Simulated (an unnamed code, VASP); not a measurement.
# Al3Cu: VASP beside the unnamed code

The input INCAR:

```
SYSTEM = Al3Cu
PREC = Accurate ; ENCUT = 520
EDIFF = 1E-7 ; ISMEAR = 0
SIGMA = 0.15 ; LREAL = .FALSE.
LASPH = .TRUE. ; NELM = 100
ALGO = Fast ; ISIF = 2
LWAVE = .FALSE. ; LCHARG = .FALSE.
GGA = PS ; NBANDS = 18
```

Contents of KPOINTS:

```
regular mesh
0
G
  18 18 8
  0 0 0
```

File POSCAR:

```
Al3Cu
1.0
    2.6927603934      0.0000000000      0.0000000000
    0.0000000000      2.6927603934      0.0000000000
    0.0000000000      0.0000000000      8.1017281107
Al Cu
3 1
Direct
    0.0000000000      0.0000000000      0.5000000000
    0.5000000000      0.5000000000      0.2206884206
    0.5000000000      0.5000000000      0.7793115794
    0.0000000000      0.0000000000      0.0000000000
```

Input for the unnamed code:

```yaml
crystal:
  lattice:
    - [2.6927603934, 0.0, 0.0]
    - [0.0, 2.6927603934, 0.0]
    - [0.0, 0.0, 8.1017281107]
  atoms:
    - { symbol: Al, position: [0.0, 0.0, 0.5] }
    - { symbol: Al, position: [0.5, 0.5, 0.2206884206] }
    - { symbol: Al, position: [0.5, 0.5, 0.7793115794] }
    - { symbol: Cu, position: [0.0, 0.0, 0.0] }
basis:
  ecutwfc: 420
kpoints:
  mp_grid: { grid: [18, 18, 8] }
hamiltonian:
  xc: pbesol
scf:
  occupations: { method: gaussian, width: 0.15 }
output:
  forces: true
  stress: true
  eigenvalues: true
```

Alike in both runs: task single point; functional PBEsol; k mesh 18 × 18 × 8; occupations gaussian, width 0.15 eV; no spin polarisation.

|  | VASP | unnamed code |
| --- | --- | --- |
| version | VASP 6.6.1 | unnamed code |
| potentials or method | VASP PAW PBE potentials, release 64 (Al, Cu) | scalar-relativistic, plane waves, PAW |
| plane-wave cutoff (eV) | 520 | 420 |
| valence electrons in the cell | 20 | 28 |

```csv
,VASP,unnamed code,unnamed code less VASP
gap on the k mesh at the Fermi level (eV),none,none,-
pressure (GPa),1.3,1.1,-0.25
"traceless stress, the component that is largest in VASP (GPa)",-8.41,-8.45,-0.038
rms of the force components (eV/Å),0.048,0.039,-0.0092
```

VASP's potentials were made for PBE, not for PBEsol. Atom by atom the forces differ by 0.009 eV/Å (rms over components). A gap of «none» marks a metal or a gap that the smearing closes. With one functional, cell and mesh, what is left measures potentials, basis and numerics. VASP's potentials hold 20 valence electrons a cell and the unnamed code's 28, so a difference there can come from the potentials and not from the codes.

How long it took:

|  | VASP | unnamed code |
| --- | --- | --- |
| wall time | not given | 31 s |
| run on | 1 core | 1 thread |
| processor | Intel Xeon Platinum 8488C (Sapphire Rapids) | Arm Neoverse N1 |
| launch command | `mpirun -np 1 vasp_std > vasp.out` | `dft run input.yaml --threads 1 --pin off --max-ram 2560MiB --backend cpu --events-out ev --progress --plain --runs-dir out` |

Each run was timed once on a shared host, so it is rough. A run may also have computed things that aren't shown. The unnamed code was a development build. These times show the scale of the cost.
